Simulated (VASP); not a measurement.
AlP: single point with r2SCAN

Crystal: AlP.

```
CELL_PARAMETERS angstrom
0.00000 2.73926 2.73926
2.73926 0.00000 2.73926
2.73926 2.73926 0.00000
ATOMIC_POSITIONS crystal
Al 0.00000 0.00000 0.00000
P 0.25000 0.25000 0.25000
```

| Property | Result |
| --- | --- |
| Program | VASP 6.6.1 |
| Task | single point |
| Functional | r2SCAN |
| Potentials or basis | VASP PAW PBE potentials, release 64 (Al, P) |
| Cutoff | 550 eV |
| k mesh | 6 × 6 × 6 |
| Occupations | methfessel-paxton, width 0.05 eV |
| Spin | no spin polarisation |
| Dipole correction | no |
| Further INCAR settings | ALGO = Normal; EDIFF = 1e-06; NBANDS = 11 |

* Pressure: -0.3 GPa
* Band gap on the k mesh: 1.93 eV (least direct gap 3.91 eV)

Levels at points of the mesh, in eV from the valence-band top:
```csv
k point,band 1,band 2,band 3,band 4,band 5,band 6,band 7,band 8
"(0.00, 0.00, 0.00)",-11.93,0.00,0.00,0.00,3.91,4.96,4.96,4.96
"(0.50, 0.00, 0.00)",-10.21,-5.63,-0.79,-0.79,3.29,5.22,5.22,8.92
"(0.50, 0.50, 0.00)",-9.53,-5.40,-2.16,-2.16,1.93,2.85,11.90,11.90
```

It took 38 s on 1 thread of Intel(R) Xeon(R) Platinum 8259CL CPU @ 2.50GHz (Skylake/Cascade Lake) (shared host), peak memory 0.16 GiB.

Caveat: the PAW data sets were made with another functional, which shifts forces and pressure a little. A k mesh can miss the band edges.
